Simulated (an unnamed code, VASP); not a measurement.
One calculation of CeHf3O8, two programs

```xyz
12
Lattice="3.8552 -5.4520 0.0000 3.8552 5.4520 0.0000 0.0000 0.0000 3.8552" Properties=species:S:1:pos:R:3 pbc="T T T"
Ce    3.8552    0.0000    0.0000
Hf    0.0000    0.0000    0.0000
Hf    1.9276    2.7260    1.9276
Hf    1.9276   -2.7260    1.9276
O     3.8552   -4.0890    1.9276
O     5.7827   -1.3630    0.0000
O     1.9276   -1.3630    0.0000
O     3.8552    1.3630    1.9276
O     3.8552   -1.3630    1.9276
O     5.7827    1.3630    0.0000
O     1.9276    1.3630    0.0000
O     3.8552    4.0890    1.9276
```

Alike in both runs: task single point; functional PBE; k mesh 4 × 4 × 4; occupations gaussian, width 0.1 eV; no spin polarisation.

|  | VASP | unnamed code |
| --- | --- | --- |
| version | VASP 6.6.1 | unnamed code |
| potentials or method | VASP PAW PBE potentials, release 64 (Ce, Hf_pv, O) | scalar-relativistic, plane waves, PAW |
| plane-wave cutoff (eV) | 520 | 420 |
| valence electrons in the cell | 90 | 138 |

```csv
,VASP,unnamed code,unnamed code less VASP
gap on the k mesh at the Fermi level (eV),1.66,1.68,+0.017
least direct gap on the mesh (eV),1.69,1.71,+0.018
pressure (GPa),-25.3,-23.9,+1.47
"traceless stress, the component that is largest in VASP (GPa)",0.16,0.15,-0.005
rms of the force components (eV/Å),0.600,0.568,-0.0321
```

Atom by atom the forces differ by 0.032 eV/Å (rms over components). VASP's potentials hold 90 valence electrons a cell and the unnamed code's 138, so a difference there can come from the potentials and not from the codes.

Spin-orbit coupling is off throughout.

Run times:

- unnamed code: 26 s of wall time on 1 thread of an Arm Neoverse V2, started by `dft run input.yaml --threads 1 --pin off --max-ram 2560MiB --backend cpu --events-out ev --progress --plain --runs-dir out`.

Each time is that of a single run on a host shared with other jobs, which can slow it. A run may also have computed things that aren't shown. The unnamed code was a development build. These times show the scale of the cost.
